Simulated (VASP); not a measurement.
# LiF (Fm-3m) in VASP: further runs, part 2 of 2

VASP 6.6.1. The steps go on from the part before.

### Step 3. Elastic constants, PBEsol

This run uses another cell than the first one, of 7.66 Å³/atom.

The input, INCAR:

```
  ALGO = Normal
  EDIFF = 1E-8
  ENCUT = 600
  GGA = PS
  IBRION = 6
  ISIF = 3
  ISMEAR = 0
  LASPH = True
  LCHARG = False
  LREAL = False
  LWAVE = False
  NELM = 100
  NFREE = 2
  NSW = 1
  POTIM = 0.015
  PREC = Accurate
  SIGMA = 0.01
```

The input, KPOINTS:

```
k-points
0
Gamma
  10 10 10
```

The input, POSCAR:

```
LiF
1.0
    0.0000000000      1.9709145535      1.9709145535
    1.9709145535      0.0000000000      1.9709145535
    1.9709145535      1.9709145535      0.0000000000
Li F
1 1
Direct
    0.0000000000      0.0000000000      0.0000000000
    0.5000000000      0.5000000000      0.5000000000
```

Potentials or basis: VASP PAW PBE potentials, release 64 (Li_sv, F).

Started as:

```sh
$ cat potpaw_PBE.64/Li_sv/POTCAR potpaw_PBE.64/F/POTCAR > POTCAR
$ mpirun -np 1 vasp_std > vasp.out
```

OUTCAR:

```text
EDIFF = 1E-8
   ENCUT = 600
   GGA = PS
   IBRION = 6
   ISIF = 3
   ISMEAR = 0
   LASPH = True
   LREAL = False
   NELM = 100
   NFREE = 2
   NSW = 1
   POTIM = 0.015
   PREC = Accurate

 ion  position               nearest neighbor table
   1  0.000  0.000  0.000-   2 1.97   2 1.97   2 1.97   2 1.97   2 1.97   2 1.97
   2  0.500  0.500  0.500-   1 1.97   1 1.97   1 1.97   1 1.97   1 1.97   1 1.97

  LATTYP: Found a face centered cubic cell.
 ALAT       =     3.9418291070

  Lattice vectors:

 A1 = (   0.0000000000,   1.9709145535,   1.9709145535)
 A2 = (   1.9709145535,   0.0000000000,   1.9709145535)
 A3 = (   1.9709145535,   1.9709145535,   0.0000000000)

Analysis of symmetry for initial positions (statically):
=====================================================================
 Subroutine PRICEL returns:
 Original cell was already a primitive cell.

 Routine SETGRP: Setting up the symmetry group for a
 face centered cubic supercell.

 Subroutine GETGRP returns: Found 48 space group operations
 (whereof 48 operations were pure point group operations)
 out of a pool of 48 trial point group operations.

The static configuration has the point symmetry O_h .

Analysis of symmetry for dynamics (positions and initial velocities):
[... 656 lines left out ...]
  Total        0.3416484      0.3373978      0.3373978     -0.0000000     -0.0000000      0.0000000
  in kB       35.7483940     35.3036332     35.3036332     -0.0000000     -0.0000000      0.0000000
  external PRESSURE =      35.4518868 kB  Pullay stress =       0.0000000 kB
[... 17 lines left out ...]
  FREE ENERGIE OF THE ION-ELECTRON SYSTEM (eV)
  ---------------------------------------------------
  free  energy   TOTEN  =        -9.8441207267 eV

  energy  without entropy=       -9.8441207267  energy(sigma->0) =       -9.84412073

 INTERNAL STRAIN TENSORS FROM STRAINED CELLS
 ============================================

 INTERNAL STRAIN TENSOR FOR ION    1 for displacements in x,y,z  (eV/Angst):
          X           Y           Z          XY          YZ          ZX
  --------------------------------------------------------------------------------
  x    -0.00000    -0.00000    -0.00000     0.00000     0.00000     0.00000
  y     0.00000     0.00000     0.00000    -0.00000     0.00000     0.00000
  z     0.00000     0.00000    -0.00000    -0.00000     0.00000     0.00000

 INTERNAL STRAIN TENSORS FROM DISPLACED ATOMS
 ============================================

 INTERNAL STRAIN TENSOR FOR ION    1 for displacements in x,y,z  (eV/Angst):
          X           Y           Z          XY          YZ          ZX
  --------------------------------------------------------------------------------
  x     0.00000     0.00000     0.00000     0.00000     0.00000     0.00000
  y     0.00000     0.00000     0.00000     0.00000     0.00000     0.00000
  z     0.00000     0.00000     0.00000     0.00000     0.00000     0.00000

 INTERNAL STRAIN TENSOR FOR ION    2 for displacements in x,y,z  (eV/Angst):
          X           Y           Z          XY          YZ          ZX
  --------------------------------------------------------------------------------
  x     0.00000     0.00000     0.00000     0.00000     0.00000     0.00000
  y     0.00000     0.00000     0.00000     0.00000     0.00000     0.00000
  z     0.00000     0.00000     0.00000     0.00000     0.00000     0.00000

 Eigenvectors and eigenvalues of the dynamical matrix
 ----------------------------------------------------

   1 f  =   10.589280 THz    66.534409 2PiTHz  353.220362 cm-1    43.793724 meV
             X         Y         Z           dx          dy          dz
      0.000000  0.000000  0.000000    -0.854198    0.000000    0.000000
      1.970915  1.970915  1.970915     0.519948    0.000000    0.000000
[... 21 lines left out ...]
   6 f/i=    0.009704 THz     0.060970 2PiTHz    0.323682 cm-1     0.040131 meV
             X         Y         Z           dx          dy          dz
      0.000000  0.000000  0.000000     0.000000   -0.296111   -0.427392
      1.970915  1.970915  1.970915     0.000000   -0.486467   -0.702142

--------------------------------------------------------------------------------------------------------

 ELASTIC MODULI CONTR FROM IONIC RELAXATION (kBar)
 Direction    XX          YY          ZZ          XY          YZ          ZX
 --------------------------------------------------------------------------------
 XX           0.0000      0.0000      0.0000      0.0000      0.0000      0.0000
 YY           0.0000      0.0000      0.0000      0.0000      0.0000      0.0000
 ZZ           0.0000      0.0000      0.0000      0.0000      0.0000      0.0000
 XY           0.0000      0.0000      0.0000      0.0000      0.0000      0.0000
 YZ           0.0000      0.0000      0.0000      0.0000      0.0000      0.0000
 ZX           0.0000      0.0000      0.0000      0.0000      0.0000      0.0000
 --------------------------------------------------------------------------------

 TOTAL ELASTIC MODULI (kBar)
 Direction    XX          YY          ZZ          XY          YZ          ZX
 --------------------------------------------------------------------------------
 XX        1588.8275    465.7169    465.7169     -0.0000      0.0000      0.0000
 YY         465.7169   1588.8275    465.7169     -0.0000      0.0000     -0.0000
 ZZ         465.7169    465.7169   1588.8275      0.0000     -0.0000     -0.0000
 XY          -0.0000     -0.0000      0.0000    651.4537      0.0000     -0.0000
 YZ           0.0000      0.0000     -0.0000      0.0000    651.4537      0.0000
 ZX           0.0000     -0.0000     -0.0000     -0.0000      0.0000    651.4537
 --------------------------------------------------------------------------------
```

OSZICAR:

```text
N       E                     dE             d eps       ncg     rms          rms(c)
DAV:   1     0.355896591369E+02    0.35590E+02   -0.62551E+03   902   0.125E+03
DAV:   2    -0.920738024374E+01   -0.44797E+02   -0.42865E+02   959   0.218E+02
[... 184 lines left out ...]
DAV:   4    -0.984411749502E+01    0.45847E-04   -0.23566E-04  2108   0.200E-01    0.129E-02
DAV:   5    -0.984412093721E+01   -0.34422E-05   -0.25808E-05  1948   0.538E-02    0.936E-03
DAV:   6    -0.984412076680E+01    0.17040E-06   -0.15222E-06  2159   0.191E-02    0.151E-03
DAV:   7    -0.984412074058E+01    0.26228E-07   -0.45242E-07  2208   0.706E-03    0.671E-04
DAV:   8    -0.984412072845E+01    0.12126E-07   -0.12877E-08  1819   0.154E-03    0.179E-04
DAV:   9    -0.984412072666E+01    0.17943E-08   -0.21821E-09  1073   0.644E-04
  17 F= -.98441207E+01 E0= -.98441207E+01  d E =-.437072-157
```

Run time: 3.3 min. Hardware: 1 thread of Intel Xeon Platinum 8488C (Sapphire Rapids), shared host; peak memory 0.22 GiB.

Results:

* Elastic constants C11, C12, C44: 162, 50, 65 GPa
* Voigt bulk modulus: 88 GPa
* Highest phonon frequency at Γ, LO-TO splitting left out: 353 cm⁻¹

Phonon frequencies in cm⁻¹ (negative: imaginary):
| q point | frequencies |
| --- | --- |
| (0.000, 0.000, 0.000) | 0 0 0 353 353 353 |

Elastic tensor in Voigt notation (GPa, in the Cartesian axes of the cell as first typed):
```
162  50  50   0   0   0
 50 162  50   0   0   0
 50  50 162   0   0   0
  0   0   0  65   0   0
  0   0   0   0  65   0
  0   0   0   0   0  65
```

Clamped-ion elastic tensor (GPa):
```
162  50  50   0   0   0
 50 162  50   0   0   0
 50  50 162   0   0   0
  0   0   0  65   0   0
  0   0   0   0  65   0
  0   0   0   0   0  65
```

Pressure term: the cell is under a pressure of 3.5 GPa, the mean of the first three numbers on the first "in kB" line of OUTCAR. That line isn't among those quoted here. With IBRION = 6, VASP's tables follow a convention in which the nine constants of the upper-left block (C11, C12, …, C33) lack the cell's pressure, while stability, moduli and sound speeds follow from the slopes of stress against strain, which include it. So 3.5 GPa was added to those nine, and the others, such as C44, are unchanged. That makes C11 162 GPa in place of 159, and the Voigt bulk modulus 88 GPa in place of 84. The table in the OUTCAR excerpt is as VASP printed it.

Caveat: the cell is under stress, which shifts elastic constants; the cutoff is under 1.25 times the usual one of these potentials, so pressure, stress and relaxed cells hold a basis-set (Pulay) error; the PAW data sets were made with another functional, which shifts forces and pressure a little.
